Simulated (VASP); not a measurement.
Set up this calculation in VASP 6.6.1, as the native input.

```
Task                   : single point
Functional             : PBEsol
Potentials or basis    : VASP PAW PBE potentials, release 64 (In_d, Bi_d)
Cutoff                 : 520 eV
k mesh                 : 4 × 4 × 6
Occupations            : methfessel-paxton, width 0.05 eV
Spin                   : no spin polarisation
Dipole correction      : no
Further INCAR settings : ALGO = Normal; EDIFF = 1e-06; NBANDS = 28
```

The structure of In2Bi lies in POSCAR:

```
In2Bi
1.0
    5.4821700000      0.0000000000      0.0000000000
   -2.7410800000      4.7477000000      0.0000000000
    0.0000000000      0.0000000000      3.3539200000
In Bi
2 1
Direct
    0.0012900000      0.0043900000      0.5025000000
    0.3437200000      0.6705100000      0.0027100000
    0.6645000000      0.3391300000      0.5016668285
```

One way to write it, as run:

INCAR

```
  PREC = Accurate
  ENCUT = 520
  EDIFF = 1E-6
  ISMEAR = 1
  SIGMA = 0.05
  LREAL = False
  LASPH = True
  NELM = 80
  ALGO = Normal
  ISIF = 2
  LWAVE = False
  LCHARG = False
  GGA = PS
  NBANDS = 28
```

KPOINTS

```
regular mesh
0
Gamma
  4 4 6
```

Potentials or basis: VASP PAW PBE potentials, release 64 (In_d, Bi_d).

Command:

```console
$ cat potpaw_PBE.64/In_d/POTCAR potpaw_PBE.64/Bi_d/POTCAR > POTCAR
$ mpirun -np 1 vasp_std > vasp.out
```

Results of the run:

```yaml
Pressure: -1.4 GPa
Largest_force: 0.124 eV/Å
```

Caveat: the PAW data sets were made with another functional, which shifts forces and pressure a little.

It took 100 s on 1 thread of Oxide Virtual Turin-like Processor, on a shared host, peak memory 0.25 GiB.
